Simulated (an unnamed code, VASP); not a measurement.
## One calculation of BiB2Sb, two programs

File POSCAR:

```
BiB2Sb
1.0
    3.8307627937      0.0000000000      0.0000000000
    0.0000000000      3.8307627937      0.0000000000
    0.0000000000      0.0000000000      5.4176775168
Sb B Bi
1 2 1
Direct
    0.0000000000      0.0000000000      0.0000000000
    0.0000000000      0.5000000000      0.7618180394
    0.5000000000      0.0000000000      0.2381819606
    0.5000000000      0.5000000000      0.5000000000
```

INCAR.step1

```
PREC = Accurate
ENCUT = 520
ISMEAR = 0
SIGMA = 0.01
LREAL = F
LASPH = T
NELM = 80
NBANDS = 21
GGA = PE
ALGO = Normal
EDIFF = 1E-4
LWAVE = T
LCHARG = F
```

File INCAR.step2:

```
PREC = Accurate
ENCUT = 520
EDIFF = 1E-6
ISMEAR = 0
SIGMA = 0.01
LREAL = F
LASPH = T
NELM = 80
ALGO = Normal
ISIF = 2
LWAVE = F
LCHARG = F
METAGGA = R2SCAN
LMIXTAU = T
NBANDS = 21
ISTART = 1
```

Contents of KPOINTS:

```
Automatic mesh
0
Gamma
  6 6 4
```

Input for the unnamed code:

```yaml
crystal:
  lattice:
    - [3.8307627937, 0.0, 0.0]
    - [0.0, 3.8307627937, 0.0]
    - [0.0, 0.0, 5.4176775168]
  atoms:
    - { symbol: Sb, position: [0.0, 0.0, 0.0] }
    - { symbol: B, position: [0.0, 0.5, 0.7618180394] }
    - { symbol: Bi, position: [0.5, 0.5, 0.5] }
    - { symbol: B, position: [0.5, 0.0, 0.2381819606] }
kpoints:
  mp_grid: { grid: [6, 6, 4] }
hamiltonian:
  xc: r2scan
scf:
  occupations: { method: fixed }
  n_extra_bands: 5
output:
  forces: true
  stress: true
  eigenvalues: true
```

Alike in both runs: task single point; functional r2SCAN; k mesh 6 × 6 × 4; no spin polarisation.

```csv
,VASP,unnamed code
version,VASP 6.6.1,unnamed code
potentials or method,"VASP PAW PBE potentials, release 64 (Sb, B, Bi_d)","plane waves, PAW"
plane-wave cutoff (eV),520,500
occupations,"gaussian, width 0.01 eV",fixed
valence electrons in the cell,26,36
```

VASP gave:

| Property | Result |
| --- | --- |
| gap on the k mesh at the Fermi level (eV) | 0.69 |
| pressure (GPa) | -2.4 |
| rms of the force components (eV/Å) | 0.017 |

**Question.** Estimate the unnamed code's values.

**Answer.** gap on the k mesh at the Fermi level (eV): 0.69; pressure (GPa): -2.6; rms of the force components (eV/Å): 0.001.

VASP's potentials were made for PBE, not for r2SCAN. VASP's potentials hold 26 valence electrons a cell and the unnamed code's 36, so a difference there can come from the potentials and not from the codes.

Spin-orbit coupling is off throughout.

How long it took:

- unnamed code: 6.9 s of wall time on 2 threads of an Arm Neoverse V1, started by `dft run input.yaml --threads 2 --pin off --max-ram 2764MiB --backend cpu --events-out ev --progress --plain --runs-dir out`.

Each run was timed once on a shared host, so it is rough. A run may also have computed things that aren't shown. The unnamed code was a development build. These times show the scale of the cost.
